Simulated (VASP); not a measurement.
Input of a VASP 6.6.1 run:

The input INCAR:

```
  PREC = Accurate
  ENCUT = 520
  EDIFF = 1E-6
  ISMEAR = 0
  SIGMA = 0.02
  LREAL = F
  LASPH = T
  NELM = 120
  ALGO = Normal
  ISIF = 2
  LWAVE = F
  LCHARG = F
  LDIPOL = T
  IDIPOL = 3
  DIPOL = 0.5 0.5 0.500
  GGA = PE
  IVDW = 12
  NBANDS = 15
  GGA_COMPAT = F
  NELMDL = -8
```

The input KPOINTS:

```
Automatic mesh
0
Gamma
  12 12 1
```

Contents of POSCAR:

```
SiO2
1.0
    2.6672854300      0.0000000000      0.0000000000
   -1.3336427150      2.3099369415      0.0000000000
    0.0000000000      0.0000000000     32.0000000000
Si O
1 2
Direct
    0.0000000000      0.0000000000      0.5000000000
    0.3333333333      0.6666666667      0.5340002164
    0.3333333333      0.6666666667      0.4659997836
```

Potentials or basis: VASP PAW PBE potentials, release 64 (Si, O).

Command:

```bash
$ cat potpaw_PBE.64/Si/POTCAR potpaw_PBE.64/O/POTCAR > POTCAR
$ mpirun -np 1 vasp_std > vasp.out
```

(1) Predict the band gap on the k mesh.

(2) Estimate the dispersion energy per atom.

(3) Estimate the largest force.

Answers

(1) 2.84 eV (least direct gap 3.63 eV).

(2) -0.129 eV.

(3) 0.043 eV/Å.

Caveat: the cell differs from its parent crystal (biaxial strain +0.020, then relaxed in part).

The PBE+D3(BJ) single point behind this (3 atoms in its input) took 94 s of wall time on one MPI rank of Intel Xeon 8259CL. The host was shared with other jobs, which can slow a run.
